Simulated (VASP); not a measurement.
Here is a VASP 6.6.1 calculation.

Contents of INCAR:

```
  ALGO = Normal
  EDIFF = 1E-6
  ENCUT = 500
  GGA = PE
  GGA_COMPAT = F
  ISIF = 2
  ISMEAR = 0
  LASPH = T
  LCHARG = T
  LELF = T
  LREAL = F
  LVHAR = T
  LWAVE = F
  NBANDS = 22
  NELM = 120
  PREC = Accurate
  SIGMA = 0.1
```

The input KPOINTS:

```
k-points
0
Gamma
  12 12 8
```

Contents of POSCAR:

```
TaAl5
1.0
    4.9929925489      0.0000000000      0.0000000000
   -2.4964962744      4.3240583883      0.0000000000
    0.0000000000      0.0000000000      4.5718687970
Ta Al
1 5
Direct
    0.0000000000      0.0000000000      0.0000000000
    0.3296204295      0.0000000000      0.5000000000
    0.6703795705      0.6703795705      0.5000000000
    0.0000000000      0.3296204295      0.5000000000
    0.3333333333      0.6666666667      0.0000000000
    0.6666666667      0.3333333333      0.0000000000
```

Potentials or basis: VASP PAW PBE potentials, release 64 (Ta_pv, Al).

The run is started by

```console
$ cat potpaw_PBE.64/Ta_pv/POTCAR potpaw_PBE.64/Al/POTCAR > POTCAR
$ mpirun -np 1 vasp_std > vasp.out
```

Task: Estimate the band gap on the k mesh.

Result: Zero (bands 13 and 14 overlap by 1.00 eV).

Task: Estimate the pressure.

Result: 0.0 GPa.

Caveat: spin-orbit coupling is left out, which moves the levels of the heavy elements.

The PBE single point behind this (6 atoms in its input) took 4 min of wall time on one MPI rank of Intel Xeon (Emerald Rapids). The host was shared with other jobs, which can slow a run.
